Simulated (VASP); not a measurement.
# ZnCu2 in VASP: further runs

Runs on ZnCu2. Level: PBEsol. Tasks: single point.

Everything below comes from runs of VASP 6.6.1. Logs are shortened: lines on timing, memory, paths and dates and some standing lists are left out, and cuts for length are marked.

## Step 1: The cell of the first run

The typed cell holds 3 atoms: a = 2.538 Å, b = 2.558 Å, c = 6.311 Å, α = 89.48°, β = 91.57°, γ = 120.26°.

## Step 2: Single point, PBEsol

INCAR

```
PREC     = Accurate       # precision mode
ENCUT    = 520            # plane-wave cutoff, eV
EDIFF    = 1E-6           # SCF threshold, eV
ISMEAR   = 0              # smearing method
SIGMA    = 0.1            # smearing width, eV
LREAL    = F              # projectors in reciprocal space
LASPH    = T              # aspherical terms in the spheres
NELM     = 60             # most SCF steps
ALGO     = Fast           # electronic algorithm
ISIF     = 2              # what is computed and relaxed
LWAVE    = F              # write WAVECAR
LCHARG   = F              # write CHGCAR
GGA      = PS             # functional
NBANDS   = 24             # bands
```

KPOINTS

```
Automatic mesh
0
Gamma
  8 8 4
```

POSCAR

```
ZnCu2
1.0
    2.5375797794     -0.0115981594     -0.0350591418
   -1.2788341904      2.2156407759      0.0115947868
   -0.0853928702     -0.0166914713      6.3101088236
Zn Cu
1 2
Direct
   -0.0010596068      0.0026753492      0.0094304986
    0.3154329817      0.6279793371      0.6692065146
    0.6658850160      0.3488944076      0.3426438155
```

Potentials or basis: VASP PAW PBE potentials, release 64 (Zn, Cu).

The run is started by

```console
$ cat potpaw_PBE.64/Zn/POTCAR potpaw_PBE.64/Cu/POTCAR > POTCAR
$ mpirun -np 1 vasp_std > vasp.out
```

OUTCAR:

```text
PREC = Accurate
   ENCUT = 520
   EDIFF = 1E-6
   ISMEAR = 0
   LREAL = F
   LASPH = T
   NELM = 60
   ISIF = 2
   GGA = PS

 ion  position               nearest neighbor table
   1  0.999  0.003  0.009-   3 2.53   3 2.56   2 2.56   2 2.59   3 2.61   2 2.66
   2  0.315  0.628  0.669-   3 2.48   3 2.51   1 2.56   1 2.59   3 2.61   1 2.66
   3  0.666  0.349  0.343-   2 2.48   2 2.51   1 2.53   1 2.56   1 2.61   2 2.61

  LATTYP: Found a triclinic cell.
 ALAT       =     2.5378484583
 B/A-ratio  =     1.0080367801
 C/A-ratio  =     2.4866373124
 COS(alpha) =     0.0090053491
 COS(beta)  =     0.0273311035
 COS(gamma) =     0.5038551161

  Lattice vectors:

 A1 = (   2.5375797794,  -0.0115981594,  -0.0350591418)
 A2 = (   1.2788341904,  -2.2156407759,  -0.0115947868)
 A3 = (   0.0853928702,   0.0166914713,  -6.3101088236)

Analysis of symmetry for initial positions (statically):
=====================================================================
 Subroutine PRICEL returns:
 Original cell was already a primitive cell.

 Routine SETGRP: Setting up the symmetry group for a
 triclinic supercell.

 Subroutine GETGRP returns: Found  1 space group operations
 (whereof  1 operations were pure point group operations)
 out of a pool of  2 trial point group operations.

The static configuration has the point symmetry C_1 .

Analysis of symmetry for dynamics (positions and initial velocities):
=====================================================================
 Subroutine PRICEL returns:
 Original cell was already a primitive cell.

 Routine SETGRP: Setting up the symmetry group for a
 triclinic supercell.

 Subroutine GETGRP returns: Found  1 space group operations
 (whereof  1 operations were pure point group operations)
 out of a pool of  2 trial point group operations.

The dynamic configuration has the point symmetry C_1 .

 Subroutine INISYM returns: Found  1 space group operations
 (whereof  1 operations are pure point group operations),
 and found     1 'primitive' translations

----------------------------------------------------------------------------------------

                                     Primitive cell

  volume of cell :      35.3773

  direct lattice vectors                    reciprocal lattice vectors
     2.537579779 -0.011598159 -0.035059142     0.395200925  0.228072825  0.005951437
    -1.278834190  2.215640776  0.011594787     0.002085261  0.452533871  0.001225260
    -0.085392870 -0.016691471  6.310108824     0.002191916  0.000435651  0.158506687

  length of vectors
     2.537848458  2.558244588  6.310708670     0.456329272  0.452540334  0.158522441

  position of ions in fractional coordinates (direct lattice)
     0.998940393  0.002675349  0.009430499
     0.315432982  0.627979337  0.669206515
     0.665885016  0.348894408  0.342643815

  ion indices of the primitive-cell ions
   primitive index   ion index
                 1           1
                 2           2
                 3           3

----------------------------------------------------------------------------------------

 KPOINTS: Automatic mesh

Automatic generation of k-mesh.
 Grid dimensions read from file:
 generate k-points for:    8    8    4

 Generating k-lattice:

  Cartesian coordinates                     Fractional coordinates (reciprocal lattice)
     0.049400116  0.028509103  0.000743930     0.125000000  0.000000000  0.000000000
     0.000260658  0.056566734  0.000153157    -0.000000000  0.125000000  0.000000000
     0.000547979  0.000108913  0.039626672    -0.000000000 -0.000000000  0.250000000

  Length of vectors
     0.057041159  0.056567542  0.039630610

  Shift w.r.t. Gamma in fractional coordinates (k-lattice)
     0.000000000  0.000000000  0.000000000

 Subroutine IBZKPT returns following result:
 ===========================================

 Found    132 irreducible k-points:

 Following reciprocal coordinates:
            Coordinates               Weight
  0.000000  0.000000  0.000000      1.000000
  0.125000  0.000000  0.000000      2.000000
  0.250000  0.000000  0.000000      2.000000
  0.375000  0.000000  0.000000      2.000000
  0.500000  0.000000  0.000000      1.000000
  0.000000  0.125000  0.000000      2.000000
[... 16 lines left out ...]
  0.125000  0.375000  0.000000      2.000000
  0.250000  0.375000  0.000000      2.000000
 [... further k-points ...]
   k-points           NKPTS =    132   k-points in BZ     NKDIM =    132   number of bands    NBANDS=     24
   number of dos      NEDOS =    301   number of ions     NIONS =      3
   total plane-waves  NPLWV =  19200
   dimension x,y,z NGX =    20 NGY =   20 NGZ =   48
   dimension x,y,z NGXF=    40 NGYF=   40 NGZF=   96
   ions per type =               1   2
   NGX,Y,Z   is equivalent  to a cutoff of  13.10, 13.00, 12.64 a.u.
   NGXF,Y,Z  is equivalent  to a cutoff of  26.20, 25.99, 25.29 a.u.
 SYSTEM =  unknown system
   PREC   = accura    normal or accurate (medium, high low for compatibility)
   ISTART =      0    job   : 0-new  1-cont  2-samecut
   ICHARG =      2    charge: 1-file 2-atom 10-const
   ISPIN  =      1    spin polarized calculation?
   LNONCOLLINEAR =      F non collinear calculations
   LSORBIT =      F    spin-orbit coupling
   LASPH  =      T    aspherical Exc in radial PAW
   ENCUT  =  520.0 eV  38.22 Ry    6.18 a.u.   4.72  4.76 11.73*2*pi/ulx,y,z
   NELM   =     60;   NELMIN=  2; NELMDL= -5     # of ELM steps
   EDIFF  = 0.1E-05   stopping-criterion for ELM
   LREAL  =      F    real-space projection
   EDIFFG = 0.1E-04   stopping-criterion for IOM
   NSW    =      0    number of steps for IOM
   IBRION =     -1    ionic relax: 0-MD 1-quasi-New 2-CG
   NFREE  =      0    steps in history (QN), initial steepest desc. (CG)
   ISIF   =      2    stress and relaxation
   ISYM   =      2    0-nonsym 1-usesym 2-fastsym
   POTIM  = 0.5000    time-step for ionic-motion
   TEBEG  =    0.0;   TEEND  =   0.0 temperature during run
   PSTRESS=    0.0 pullay stress
   NELECT =      34.0000    total number of electrons
   NUPDOWN=      -1.0000    fix difference up-down
   EMIN   =  10.00;   EMAX   =-10.00  energy-range for DOS
   EFERMI =   0.00;   METHOD = LEGACY
   ISMEAR =     0;   SIGMA  =   0.10  broadening in eV -4-tet -1-fermi 0-gaus
   EFERMI_NEDOS =   21; number of points for ismear=-14 and -15
   IALGO  =     68    algorithm
   IMIX   =      4    mixing-type and parameters
     AMIX     =   0.40;   BMIX     =  1.00
     AMIX_MAG =   1.60;   BMIX_MAG =  1.00
  volume/ion in A,a.u.               =      11.79        79.58
  Fermi-wavevector in a.u.,A,eV,Ry     =   1.615572  3.052989 35.512208  2.610074
  Thomas-Fermi vector in A             =   2.710298
   LORBIT       =      0    0 simple, 1 ext, 2 COOP (PROOUT), +10 PAW based schemes
   GGA     = PS    functional components
   LHFCALC =     F    Hartree Fock is set to
   AEXX    =    0.0000 exact exchange contribution
   IVDW    =     0    specifies the selected vdW correction
   LEPSILON=     F    determine dielectric tensor
   LRPA    =     F    only Hartree local field effects (RPA)
 non-spin polarized calculation
 RMM-DIIS sequential band-by-band and
 Gauss-broadening in eV      SIGMA  =   0.10
  energy-cutoff  :      520.00
  volume of cell :       35.38
 maximum number of plane-waves:       967
   NGX =  9   NGY =  9   NGZ = 23

 number of electron      34.0000015 magnetization

 Free energy of the ion-electron system (eV)
  ---------------------------------------------------
  ext. energy  EPLUGINS =         0.00000000
  ---------------------------------------------------
  free energy    TOTEN  =       -10.27358229 eV

  energy without entropy =      -10.26923782  energy(sigma->0) =      -10.27141005

 E-fermi :   6.6130     XC(G=0): -12.9859

 val. band max:        6.6014057001   @ k =   0.2500   0.2500   0.2500
 cond. band min:       6.6160824220   @ k =  -0.3750   0.5000   0.2500
 fundamental gap:      0.0146767220
 Fermi energy:         6.6129696983

 k-point     1 :       0.0000    0.0000    0.0000
  band No.  band energies     occupation
      1      -4.2387      2.00000
      2      -2.1134      2.00000
      3      -1.4150      2.00000
      4      -1.3571      2.00000
      5      -0.7384      2.00000
      6      -0.7271      2.00000
[... 16 lines left out ...]
     23      27.6923      0.00000
     24      27.9808      0.00000

 k-point     2 :       0.1250    0.0000    0.0000
  band No.  band energies     occupation
      1      -3.7279      2.00000
      2      -1.9101      2.00000
      3      -1.4342      2.00000
      4      -1.2780      2.00000
      5      -1.0533      2.00000
      6      -0.7616      2.00000
[... 16 lines left out ...]
     23      25.0158      0.00000
     24      26.0281      0.00000

 k-point     3 :       0.2500    0.0000    0.0000
  band No.  band energies     occupation
      1      -2.4559      2.00000
      2      -1.5939      2.00000
      3      -1.4588      2.00000
      4      -1.3136      2.00000
      5      -0.9345      2.00000
      6      -0.8272      2.00000
[... 16 lines left out ...]
     23      20.2320      0.00000
     24      20.8889      0.00000

 k-point     4 :       0.3750    0.0000    0.0000
  band No.  band energies     occupation
      1      -2.2296      2.00000
      2      -1.7385      2.00000
      3      -1.1708      2.00000
      4      -0.8966      2.00000
      5      -0.5641      2.00000
      6       0.3793      2.00000
[... 16 lines left out ...]
     23      17.6549      0.00000
     24      18.9298      0.00000

 k-point     5 :       0.5000    0.0000    0.0000
  band No.  band energies     occupation
      1      -2.3036      2.00000
      2      -1.8366      2.00000
      3      -1.0713      2.00000
      4      -0.9239      2.00000
      5      -0.4041      2.00000
      6       1.6062      2.00000
[... 451 lines left out ...]
 k-point    22 :       0.0000    0.3750    0.0000
  band No.  band energies     occupation
      1      -2.2487      2.00000
      2      -1.7336      2.00000
      3      -1.1794      2.00000
      4      -0.8788      2.00000
      5      -0.5646      2.00000
      6       0.2970      2.00000
[... 16 lines left out ...]
     23      17.9655      0.00000
     24      19.2821      0.00000

 k-point    23 :       0.1250    0.3750    0.0000
  band No.  band energies     occupation
      1      -2.1186      2.00000
      2      -1.7525      2.00000
      3      -1.0967      2.00000
      4      -1.0011      2.00000
      5      -0.7398      2.00000
      6       1.6127      2.00000
[... 16 lines left out ...]
     23      18.2492      0.00000
     24      19.5144      0.00000

 k-point    24 :       0.2500    0.3750    0.0000
  band No.  band energies     occupation
      1      -1.7304      2.00000
      2      -1.5907      2.00000
      3      -1.2809      2.00000
      4      -1.1760      2.00000
      5      -1.0523      2.00000
      6       2.3809      2.00000
[... 16 lines left out ...]
     23      15.2287      0.00000
     24      16.0561      0.00000

 [... further k-points ...]
[... 5 lines left out ...]
  --------------------------------------------------------------------------------------
  -------------------------------------------------------------------------------------
  Total        1.2127264      0.9342069      0.4746881      0.2919233      0.0397323      0.2071968
  in kB       54.9223550     42.3086712     21.4978302     13.2207205      1.7994110      9.3835983
  external PRESSURE =      39.5762855 kB  Pullay stress =       0.0000000 kB

 VOLUME and BASIS-vectors are now :
 -----------------------------------------------------------------------------
  energy-cutoff  :      520.00
  volume of cell :       35.38
      direct lattice vectors                 reciprocal lattice vectors
     2.537579779 -0.011598159 -0.035059142     0.395200925  0.228072825  0.005951437
    -1.278834190  2.215640776  0.011594787     0.002085261  0.452533871  0.001225260
    -0.085392870 -0.016691471  6.310108824     0.002191916  0.000435651  0.158506687

 POSITION                                       TOTAL-FORCE (eV/Angst)
 -----------------------------------------------------------------------------------
      2.53066     -0.00582      0.02452        -0.022483     -0.044251     -0.158354
     -0.05979      1.37655      4.21899         0.005534      0.122942      0.015724
      1.21430      0.75958      2.14282         0.016948     -0.078691      0.142630
 -----------------------------------------------------------------------------------
    total drift:                                0.000806     -0.000294     -0.000299

  FREE ENERGIE OF THE ION-ELECTRON SYSTEM (eV)
  ---------------------------------------------------
  free  energy   TOTEN  =       -10.2735822881 eV

  energy  without entropy=      -10.2692378163  energy(sigma->0) =      -10.27141005
```

Wall time 72 s (1 thread of Intel Xeon Platinum 8559C (Emerald Rapids), shared host); peak memory 0.22 GiB.

Results:

| Property | Result |
| --- | --- |
| Free energy | -10.2736 eV |
| Pressure | 4.0 GPa |
| Largest force | 0.166 eV/Å |
| Band gap on the k mesh | zero (band 17 reaches 7.96 eV, above the bottom of band 18 at 4.58 eV) |

Forces in eV/Å, atoms in the order of the input:
```
Zn  -0.022 -0.044 -0.158
Cu   0.006  0.123  0.016
Cu   0.017 -0.079  0.143
```

Stress tensor (GPa, compression positive):
```
5.49 1.32 0.94
1.32 4.23 0.18
0.94 0.18 2.15
```

Levels at points of the mesh, in eV from the Fermi level:
```
           k point  band 15  band 16  band 17  band 18  band 19  band 20
(0.00, 0.00, 0.00)    -2.48    -2.35    -2.16    -2.04     6.54     7.56
(0.50, 0.00, 0.00)    -1.70    -0.75    -0.69     0.51     3.16     4.85
(0.00, 0.50, 0.00)    -1.72    -1.05    -0.87     0.91     2.99     4.18
(0.50, 0.50, 0.00)    -1.71    -0.74    -0.68     0.73     2.43     4.25
(0.00, 0.00, 0.50)    -2.36    -2.15    -2.13    -2.01     2.12    14.93
(0.50, 0.00, 0.50)    -1.78    -1.70    -0.46     0.33     2.68     7.60
(0.00, 0.50, 0.50)    -1.77    -1.72    -0.23     0.06     2.57     7.45
(0.50, 0.50, 0.50)    -1.78    -1.71    -0.51     0.46     2.23     6.88
```

Caveat: the PAW data sets were made with another functional, which shifts forces and pressure a little.

## Step 3: Single point, PBEsol

This run uses another cell than the first one, of 12.13 Å³/atom, 1.029 times its volume.

INCAR

```
PREC = Accurate
ENCUT = 520
EDIFF = 1E-6
ISMEAR = 0
SIGMA = 0.1
LREAL = F
LASPH = T
NELM = 80
ALGO = Fast
ISIF = 2
LWAVE = F
LCHARG = T
GGA = PS
LELF = T
LVHAR = T
NBANDS = 24
```

KPOINTS

```
Automatic mesh
0
Gamma
  18 18 8
```

POSCAR

```
ZnCu2
1.0
    2.5838256049      0.0000000000      0.0000000000
   -1.2919128025      2.2376586128      0.0000000000
    0.0000000000      0.0000000000      6.2933738000
Zn Cu
1 2
Direct
    0.0000000000      0.0000000000      0.0000000000
    0.3333333333      0.6666666667      0.6621414900
    0.6666666667      0.3333333333      0.3378585100
```

Potentials or basis: VASP PAW PBE potentials, release 64 (Zn, Cu).

The run is started by

```console
$ cat potpaw_PBE.64/Zn/POTCAR potpaw_PBE.64/Cu/POTCAR > POTCAR
$ mpirun -np 1 vasp_std > vasp.out
```

It took 2.4 min on 1 thread of Intel Xeon Platinum 8559C (Emerald Rapids), shared host; peak memory 0.32 GiB.

Results (log left out):

```yaml
Free_energy: -10.3136 eV
Pressure: -0.3 GPa
Largest_force: 0.005 eV/Å
Band_gap_on_the_k_mesh: zero (band 17 reaches 8.40 eV, above the bottom of band 18 at 4.21 eV)
```

Forces on the atoms (eV/Å):
```
Zn   0.000  0.000  0.000
Cu   0.000  0.000 -0.005
Cu   0.000  0.000  0.005
```

Stress tensor (GPa, compression positive):
```
 0.12  0.00  0.00
 0.00  0.12  0.00
 0.00  0.00 -1.24
```

Levels at points of the mesh, in eV from the Fermi level:
| k point | band 15 | band 16 | band 17 | band 18 | band 19 | band 20 |
| --- | --- | --- | --- | --- | --- | --- |
| (0.00, 0.00, 0.00) | -2.44 | -2.44 | -2.11 | -2.11 | 6.73 | 7.74 |
| (0.50, 0.00, 0.00) | -1.77 | -0.88 | -0.75 | 0.67 | 2.76 | 4.24 |
| (0.00, 0.00, 0.50) | -2.45 | -2.08 | -2.08 | -1.92 | 2.22 | 15.15 |
| (0.50, 0.00, 0.50) | -1.83 | -1.78 | -0.46 | 0.21 | 2.28 | 7.40 |

Caveat: the PAW data sets were made with another functional, which shifts forces and pressure a little.
